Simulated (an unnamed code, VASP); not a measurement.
# Ba: VASP beside the unnamed code

```
Ba
1.0
    -2.53422    2.53422    2.53422
     2.53422   -2.53422    2.53422
     2.53422    2.53422   -2.53422
Ba
1
Cartesian
  0.0000 0.0000 0.0000
```

Alike in both runs: task relaxation of cell and atoms; functional r2SCAN; k mesh 12 × 12 × 12; occupations fermi-dirac, width 0.15 eV; no spin polarisation.

|  | VASP | unnamed code |
| --- | --- | --- |
| version | VASP 6.6.1 | unnamed code |
| potentials or method | VASP PAW PBE potentials, release 64 (Ba_sv) | scalar-relativistic, plane waves, PAW |
| plane-wave cutoff (eV) | 600 | 500 |
| valence electrons in the cell | 10 | 10 |

```csv
,VASP,unnamed code,unnamed code less VASP
"gap on the k mesh at the Fermi level, each at its own relaxed structure (eV)",none,none,-
relaxed volume (Å³/atom),66.07,65.72,-0.350
relaxed length of the cell vector where the two differ most in proportion (Å),4.411,4.403,-0.0078
```

VASP's potentials were made for PBE, not for r2SCAN. A gap of «none» marks a metal or a gap that the smearing closes.

Neither program's run includes spin-orbit coupling.

Run times:

- unnamed code: 5.4 s of wall time on 4 threads of an Intel Xeon Platinum 8488C (Sapphire Rapids), started by `dft run input.yaml --threads 4 --pin off --max-ram 10240MiB --backend cpu --events-out ev --progress --plain --runs-dir out`.

Each time is that of a single run on a host shared with other jobs, which can slow it. The unnamed code's time covers its whole relaxation, of 4 steps. The unnamed code was a development build.
